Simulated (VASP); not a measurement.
# CsCoSi3 in VASP: single point with PBEsol

Aim: the single point of CsCoSi3 with PBEsol.

Everything below comes from runs of VASP 6.6.1. Logs are shortened: lines on timing, memory, paths and dates and some standing lists are left out, and cuts for length are marked.

## 1. The cell of the first run

The typed cell holds 10 atoms: a = 6.602 Å, b = 6.602 Å, c = 5.529 Å, α = 90.00°, β = 90.00°, γ = 120.00°.

## 2. Single point, PBEsol

File INCAR:

```
SYSTEM = CsCoSi3
PREC = Accurate ; ENCUT = 520
EDIFF = 1E-7 ; ISMEAR = -1
SIGMA = 0.0729 ; LREAL = .FALSE.
LASPH = .TRUE. ; NELM = 100
ALGO = Normal ; ISIF = 2
LWAVE = .FALSE. ; LCHARG = .FALSE.
GGA = PS ; NBANDS = 41
```

File KPOINTS:

```
Automatic mesh
0
G
  6 6 6
  0 0 0
```

File POSCAR:

```
CsCoSi3
1.0
    6.6023830000      0.0000000000      0.0000000000
   -3.3011920000      5.7178330000      0.0000000000
    0.0000000000      0.0000000000      5.5294120000
Cs Co Si
2 2 6
Direct
    0.3333000000      0.6667000000      0.7500000000
    0.6666000000      0.3333000000      0.2500000000
    0.0000000000      0.0000000000      0.0000000000
    0.0000000000      0.0000000000      0.5000000000
    0.1545000000      0.8455000000      0.2500000000
    0.3090000000      0.1545000000      0.7500000000
    0.1545000000      0.3090000000      0.2500000000
    0.8455000000      0.1545000000      0.7500000000
    0.6910000000      0.8455000000      0.2500000000
    0.8455000000      0.6910000000      0.7500000000
```

Potentials or basis: VASP PAW PBE potentials, release 64 (Cs_sv, Co, Si).

Started as:

```
$ cat potpaw_PBE.64/Cs_sv/POTCAR potpaw_PBE.64/Co/POTCAR potpaw_PBE.64/Si/POTCAR > POTCAR
$ mpirun -np 1 vasp_std > vasp.out
```

OUTCAR:

```text
SYSTEM = CsCoSi3
   PREC = Accurate
   ENCUT = 520
   EDIFF = 1E-7
   ISMEAR = -1
   LREAL = .FALSE.
   LASPH = .TRUE.
   NELM = 100
   ISIF = 2
   GGA = PS

 ion  position               nearest neighbor table
   1  0.333  0.667  0.750-
   2  0.667  0.333  0.250-
   3  0.000  0.000  0.000-   6 2.24   9 2.24   8 2.24   5 2.24   7 2.24  10 2.24   4 2.76   4 2.76

   4  0.000  0.000  0.500-   6 2.24   9 2.24   8 2.24   5 2.24   7 2.24  10 2.24   3 2.76   3 2.76

   5  0.154  0.846  0.250-   3 2.24   4 2.24   9 3.06   7 3.06
   6  0.309  0.154  0.750-   3 2.24   4 2.24   8 3.06  10 3.06
   7  0.154  0.309  0.250-   3 2.24   4 2.24   9 3.06   5 3.06
   8  0.846  0.154  0.750-   3 2.24   4 2.24   6 3.06  10 3.06
   9  0.691  0.846  0.250-   3 2.24   4 2.24   5 3.06   7 3.06
  10  0.846  0.691  0.750-   3 2.24   4 2.24   6 3.06   8 3.06

  LATTYP: Found a hexagonal cell.
 ALAT       =     6.6023830000
 C/A-ratio  =     0.8374873133

  Lattice vectors:

 A1 = (   6.6023830000,   0.0000000000,   0.0000000000)
 A2 = (  -3.3011920000,   5.7178330000,   0.0000000000)
 A3 = (   0.0000000000,   0.0000000000,   5.5294120000)

Analysis of symmetry for initial positions (statically):
=====================================================================
 Subroutine PRICEL returns:
 Original cell was already a primitive cell.

 Routine SETGRP: Setting up the symmetry group for a
 hexagonal supercell.

 Subroutine GETGRP returns: Found  4 space group operations
 (whereof  2 operations were pure point group operations)
 out of a pool of 24 trial point group operations.

The static configuration has the point symmetry C_2 .
 The point group associated with its full space group is C_2v.

Analysis of symmetry for dynamics (positions and initial velocities):
=====================================================================
 Subroutine PRICEL returns:
 Original cell was already a primitive cell.

 Routine SETGRP: Setting up the symmetry group for a
 hexagonal supercell.

 Subroutine GETGRP returns: Found  4 space group operations
 (whereof  2 operations were pure point group operations)
 out of a pool of 24 trial point group operations.

The dynamic configuration has the point symmetry C_2 .
 The point group associated with its full space group is C_2v.

 Subroutine INISYM returns: Found  4 space group operations
 (whereof  2 operations are pure point group operations),
 and found     1 'primitive' translations

----------------------------------------------------------------------------------------

                                     Primitive cell

  volume of cell :     208.7426

  direct lattice vectors                    reciprocal lattice vectors
     6.602383000  0.000000000  0.000000000     0.151460465  0.087445729  0.000000000
    -3.301192000  5.717833000  0.000000000     0.000000000  0.174891432  0.000000000
     0.000000000  0.000000000  5.529412000     0.000000000  0.000000000  0.180851056

  length of vectors
     6.602383000  6.602384633  5.529412000     0.174891475  0.174891432  0.180851056

  position of ions in fractional coordinates (direct lattice)
     0.333300000  0.666700000  0.750000000
     0.666600000  0.333300000  0.250000000
     0.000000000  0.000000000  0.000000000
     0.000000000  0.000000000  0.500000000
     0.154500000  0.845500000  0.250000000
     0.309000000  0.154500000  0.750000000
     0.154500000  0.309000000  0.250000000
     0.845500000  0.154500000  0.750000000
     0.691000000  0.845500000  0.250000000
     0.845500000  0.691000000  0.750000000

  ion indices of the primitive-cell ions
   primitive index   ion index
                 1           1
                 2           2
                 3           3
                 4           4
                 5           5
                 6           6
                 7           7
                 8           8
                 9           9
                10          10

----------------------------------------------------------------------------------------

 KPOINTS: Automatic mesh

Automatic generation of k-mesh.
 Grid dimensions read from file:
 generate k-points for:    6    6    6

 Generating k-lattice:

  Cartesian coordinates                     Fractional coordinates (reciprocal lattice)
     0.025243411  0.014574288  0.000000000     0.166666667  0.000000000  0.000000000
     0.000000000  0.029148572  0.000000000     0.000000000  0.166666667  0.000000000
     0.000000000  0.000000000  0.030141843     0.000000000  0.000000000  0.166666667

  Length of vectors
     0.029148579  0.029148572  0.030141843

  Shift w.r.t. Gamma in fractional coordinates (k-lattice)
     0.000000000  0.000000000  0.000000000

 Subroutine IBZKPT returns following result:
 ===========================================

 Found     52 irreducible k-points:

 Following reciprocal coordinates:
            Coordinates               Weight
  0.000000  0.000000  0.000000      1.000000
  0.166667  0.000000  0.000000      4.000000
  0.000000  0.166667  0.000000      2.000000
  0.333333  0.000000  0.000000      4.000000
  0.000000  0.333333  0.000000      2.000000
  0.500000 -0.000000  0.000000      2.000000
[... 16 lines left out ...]
  0.333333  0.166667  0.166667      8.000000
 -0.166667  0.500000  0.166667      8.000000
 [... further k-points ...]
   k-points           NKPTS =     52   k-points in BZ     NKDIM =     52   number of bands    NBANDS=     41
   number of dos      NEDOS =    301   number of ions     NIONS =     10
   total plane-waves  NPLWV = 105000
   dimension x,y,z NGX =    50 NGY =   50 NGZ =   42
   dimension x,y,z NGXF=   100 NGYF=  100 NGZF=   84
   ions per type =               2   2   6
   NGX,Y,Z   is equivalent  to a cutoff of  12.59, 12.59, 12.63 a.u.
   NGXF,Y,Z  is equivalent  to a cutoff of  25.18, 25.18, 25.26 a.u.
 SYSTEM =  CsCoSi3
   PREC   = accura    normal or accurate (medium, high low for compatibility)
   ISTART =      0    job   : 0-new  1-cont  2-samecut
   ICHARG =      2    charge: 1-file 2-atom 10-const
   ISPIN  =      1    spin polarized calculation?
   LNONCOLLINEAR =      F non collinear calculations
   LSORBIT =      F    spin-orbit coupling
   LASPH  =      T    aspherical Exc in radial PAW
   ENCUT  =  520.0 eV  38.22 Ry    6.18 a.u.  12.28 12.28 10.28*2*pi/ulx,y,z
   NELM   =    100;   NELMIN=  2; NELMDL= -5     # of ELM steps
   EDIFF  = 0.1E-06   stopping-criterion for ELM
   LREAL  =      F    real-space projection
   EDIFFG = 0.1E-05   stopping-criterion for IOM
   NSW    =      0    number of steps for IOM
   IBRION =     -1    ionic relax: 0-MD 1-quasi-New 2-CG
   NFREE  =      0    steps in history (QN), initial steepest desc. (CG)
   ISIF   =      2    stress and relaxation
   ISYM   =      2    0-nonsym 1-usesym 2-fastsym
   POTIM  = 0.5000    time-step for ionic-motion
   TEBEG  =    0.0;   TEEND  =   0.0 temperature during run
   PSTRESS=    0.0 pullay stress
   NELECT =      60.0000    total number of electrons
   NUPDOWN=      -1.0000    fix difference up-down
   EMIN   =  10.00;   EMAX   =-10.00  energy-range for DOS
   EFERMI =   0.00;   METHOD = LEGACY
   ISMEAR =    -1;   SIGMA  =   0.07  broadening in eV -4-tet -1-fermi 0-gaus
   EFERMI_NEDOS =   21; number of points for ismear=-14 and -15
   IALGO  =     38    algorithm
   IMIX   =      4    mixing-type and parameters
     AMIX     =   0.40;   BMIX     =  1.00
     AMIX_MAG =   1.60;   BMIX_MAG =  1.00
  volume/ion in A,a.u.               =      20.87       140.87
  Fermi-wavevector in a.u.,A,eV,Ry     =   1.080409  2.041677 15.881858  1.167284
  Thomas-Fermi vector in A             =   2.216399
   LORBIT       =      0    0 simple, 1 ext, 2 COOP (PROOUT), +10 PAW based schemes
   GGA     = PS    functional components
   LHFCALC =     F    Hartree Fock is set to
   AEXX    =    0.0000 exact exchange contribution
   IVDW    =     0    specifies the selected vdW correction
   LEPSILON=     F    determine dielectric tensor
   LRPA    =     F    only Hartree local field effects (RPA)
 non-spin polarized calculation
  energy-cutoff  :      520.00
  volume of cell :      208.74
 maximum number of plane-waves:      5652
 NGX is ok and might be reduce to    50
   NGX = 25   NGY = 25   NGZ = 21

 number of electron      60.0000008 magnetization

 Free energy of the ion-electron system (eV)
  ---------------------------------------------------
  ext. energy  EPLUGINS =         0.00000000
  ---------------------------------------------------
  free energy    TOTEN  =       -49.04555341 eV

  energy without entropy =      -48.92368961  energy(sigma->0) =      -48.98462151

 E-fermi :   5.5108     XC(G=0): -10.2034

 val. band max:        5.4944969162   @ k =   0.1667   0.1667   0.1667
 cond. band min:       5.5136073620   @ k =   0.5000   0.3333   0.3333
 fundamental gap:      0.0191104458
 Fermi energy:         5.5107908016

 k-point     1 :       0.0000    0.0000    0.0000
  band No.  band energies     occupation
      1     -15.8566      2.00000
      2     -15.7746      2.00000
      3      -4.9907      2.00000
      4      -3.5312      2.00000
      5      -3.5311      2.00000
      6      -3.3839      2.00000
[... 33 lines left out ...]
     40       9.6750      0.00000
     41       9.7139      0.00000

 k-point     2 :       0.1667    0.0000    0.0000
  band No.  band energies     occupation
      1     -15.8511      2.00000
      2     -15.7789      2.00000
      3      -5.1106      2.00000
      4      -3.7613      2.00000
      5      -3.6746      2.00000
      6      -3.1715      2.00000
[... 957 lines left out ...]
     40       9.0046      0.00000
     41       9.3961      0.00000

 k-point    24 :      -0.1667    0.5000    0.1667
  band No.  band energies     occupation
      1     -15.8237      2.00000
      2     -15.8004      2.00000
      3      -5.2877      2.00000
      4      -3.9773      2.00000
      5      -3.8004      2.00000
      6      -3.1816      2.00000
[... 33 lines left out ...]
     40       9.0046      0.00000
     41       9.3960      0.00000

 [... further k-points ...]

------------------------ aborting loop because EDIFF is reached ----------------------------------------

  FORCE on cell =-STRESS in cart. coord.  units (eV):
  Direction    XX          YY          ZZ          XY          YZ          ZX
  --------------------------------------------------------------------------------------
  -------------------------------------------------------------------------------------
  Total        3.6998703      3.6986844     -1.9951017     -0.0000003      0.0000000      0.0000000
  in kB       28.3978821     28.3887796    -15.3131487     -0.0000025      0.0000000      0.0000000
  external PRESSURE =      13.8245043 kB  Pullay stress =       0.0000000 kB

 VOLUME and BASIS-vectors are now :
 -----------------------------------------------------------------------------
  energy-cutoff  :      520.00
  volume of cell :      208.74
      direct lattice vectors                 reciprocal lattice vectors
     6.602383000  0.000000000  0.000000000     0.151460465  0.087445729  0.000000000
    -3.301192000  5.717833000  0.000000000     0.000000000  0.174891432  0.000000000
     0.000000000  0.000000000  5.529412000     0.000000000  0.000000000  0.180851056

 POSITION                                       TOTAL-FORCE (eV/Angst)
 -----------------------------------------------------------------------------------
     -0.00033      3.81208      4.14706         0.001676     -0.001093     -0.000000
      3.30086      1.90575      1.38235         0.001676      0.001093     -0.000000
      0.00000      0.00000      0.00000        -0.000207      0.000000     -0.000000
      0.00000      0.00000      2.76471        -0.000207      0.000000     -0.000000
     -1.77109      4.83443      1.38235         0.381915     -0.221512     -0.000000
      1.53010      0.88341      4.14706         0.381915      0.221512      0.000000
     -0.00000      1.76681      1.38235        -0.000824      0.441984     -0.000000
      5.07228      0.88341      4.14706        -0.382560      0.220933     -0.000000
      1.77109      4.83443      1.38235        -0.382560     -0.220933     -0.000000
      3.30119      3.95102      4.14706        -0.000824     -0.441984     -0.000000
 -----------------------------------------------------------------------------------
    total drift:                               -0.000004     -0.000000      0.000000

  FREE ENERGIE OF THE ION-ELECTRON SYSTEM (eV)
  ---------------------------------------------------
  free  energy   TOTEN  =       -49.0455534074 eV

  energy  without entropy=      -48.9236896143  energy(sigma->0) =      -48.98462151
```

It took 14 min on 1 thread of Oxide Virtual Turin-like, shared host; peak memory 0.54 GiB.

What came out:

```
Free energy            : -49.0456 eV
Pressure               : 1.4 GPa
Largest force          : 0.442 eV/Å
Band gap on the k mesh : zero (bands 30 and 31 overlap by 0.47 eV)
```

Forces on the atoms (eV/Å):
```
Cs   0.002 -0.001  0.000
Cs   0.002  0.001  0.000
Co   0.000  0.000  0.000
Co   0.000  0.000  0.000
Si   0.382 -0.222  0.000
Si   0.382  0.222  0.000
Si  -0.001  0.442  0.000
Si  -0.383  0.221  0.000
Si  -0.383 -0.221  0.000
Si  -0.001 -0.442  0.000
```

Stress tensor (GPa, compression positive):
```
 2.84  0.00  0.00
 0.00  2.84  0.00
 0.00  0.00 -1.53
```

Levels at points of the mesh, in eV from the Fermi level:
```
           k point  band 26  band 27  band 28  band 29  band 30  band 31  band 32  band 33  band 34  band 35
(0.00, 0.00, 0.00)    -1.52    -1.32    -1.32    -0.15    -0.15    -0.15     1.47     1.47     1.48     1.48
(0.50, 0.00, 0.00)    -1.48    -1.25    -0.81    -0.62    -0.25    -0.22     0.43     1.18     1.19     1.37
(0.00, 0.50, 0.00)    -1.48    -1.25    -0.81    -0.62    -0.25    -0.22     0.43     1.17     1.19     1.37
(0.00, 0.00, 0.50)    -2.26    -0.12    -0.12    -0.12    -0.12     0.86     0.86     2.61     2.61     3.41
(0.50, 0.00, 0.50)    -1.35    -0.30    -0.30    -0.29    -0.29     1.03     1.03     1.19     1.19     1.35
(0.00, 0.50, 0.50)    -1.35    -0.30    -0.30    -0.29    -0.29     1.03     1.03     1.19     1.19     1.35
```

Caveat: the PAW data sets were made with another functional, which shifts forces and pressure a little; spin-orbit coupling is left out, which moves the levels of the heavy elements; the run has no spin polarisation.
